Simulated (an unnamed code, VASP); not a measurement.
Two plane-wave programs on Ga3BSb2

```
Ga B Sb
1.0
     3.38620    0.00000    0.00000
     0.00000    3.38620    0.00000
     0.00000    0.00000   10.12375
Ga B Sb
3 1 2
Cartesian
  1.6931 1.6931 1.8602
  1.6931 1.6931 5.0619
  1.6931 1.6931 8.2636
  0.0000 0.0000 0.0000
  0.0000 0.0000 3.3840
  0.0000 0.0000 6.7397
```

Change from the starting cell: species swapped into the Al3Ni2Pt type (P4/mmm, No. 123).

Alike in both runs: task relaxation of cell and atoms; functional PBE; k mesh 6 × 6 × 2; occupations gaussian, width 0.1 eV; no spin polarisation.

|  | VASP | unnamed code |
| --- | --- | --- |
| version | VASP 6.6.1 | unnamed code |
| potentials or method | VASP PAW PBE potentials, release 64 (Ga_d, B, Sb) | scalar-relativistic, plane waves, PAW |
| plane-wave cutoff (eV) | 600 | 420 |
| valence electrons in the cell | 52 | 72 |

|  | VASP | unnamed code | unnamed code less VASP |
| --- | --- | --- | --- |
| gap on the k mesh at the Fermi level, each at its own relaxed structure (eV) | none | none | - |
| relaxed volume (Å³/atom) | 20.75 | 20.65 | -0.108 |
| relaxed length of the cell vector where the two differ most in proportion (Å) | 13.616 | 13.542 | -0.0738 |

A gap of «none» marks a metal or a gap that the smearing closes. VASP's potentials hold 52 valence electrons a cell and the unnamed code's 72, so a difference there can come from the potentials and not from the codes.

Neither program's run includes spin-orbit coupling.

Run times:

- unnamed code: 56 s of wall time on 1 thread of an AMD EPYC 9R45 (Zen 5), started by `dft run input.yaml --threads 1 --pin off --max-ram 2560MiB --backend cpu --events-out ev --progress --plain --runs-dir out`.

Each time is that of a single run on a host shared with other jobs, which can slow it. The unnamed code's time covers its whole relaxation, of 19 steps. The unnamed code was a development build.
